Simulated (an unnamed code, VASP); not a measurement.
## Fe in VASP and in the unnamed code

```
Fe
1.0
    -2.29124    2.29124    1.22236
     2.29124   -2.29124    1.22236
     2.29124    2.29124   -1.22236
Fe
2
Direct
  0.62500 0.87500 0.75000
  0.37500 0.12500 0.25000
```

Change from the starting cell: volume scaled by 1, PAW files.

Alike in both runs: task single point; functional PBE; k mesh 18 × 18 × 18; occupations fermi-dirac, width 0.05 eV; collinear spin.

```csv
,VASP,unnamed code
version,VASP 6.6.1,unnamed code
potentials or method,"VASP PAW PBE potentials, release 64 (Fe)","PAW with the unnamed code's default frozen-core files, scalar-relativistic"
plane-wave cutoff (eV),520,420
valence electrons in the cell,16,32
```

The unnamed code gave:

```
pressure (GPa)                                                : 0.0
traceless stress, the component that is largest in VASP (GPa) : 0.01
net moment per atom (μB)                                      : 2.51
size of the moment on the site where the two differ most (μB) : 2.48
```

**Question.** Which values does VASP return?

**Answer.** Pressure (GPa): -0.1; traceless stress, the component that is largest in VASP (GPa): 0.06; net moment per atom (μB): 2.53; size of the moment on the site where the two differ most (μB): 2.51.

Site moments also hang on the region over which each program counts them. VASP's potentials hold 16 valence electrons a cell and the unnamed code's 32, so a difference there can come from the potentials and not from the codes.

Time and hardware:

- unnamed code: 59 s of wall time on 1 thread of an Arm Neoverse V1, started by `dft run input.yaml --threads 1 --pin off --max-ram 3072MiB --backend cpu --events-out ev --progress --plain --runs-dir out`.

Each time is that of a single run on a host shared with other jobs, which can slow it. A time includes anything else that the run computed. The unnamed code was a development build.
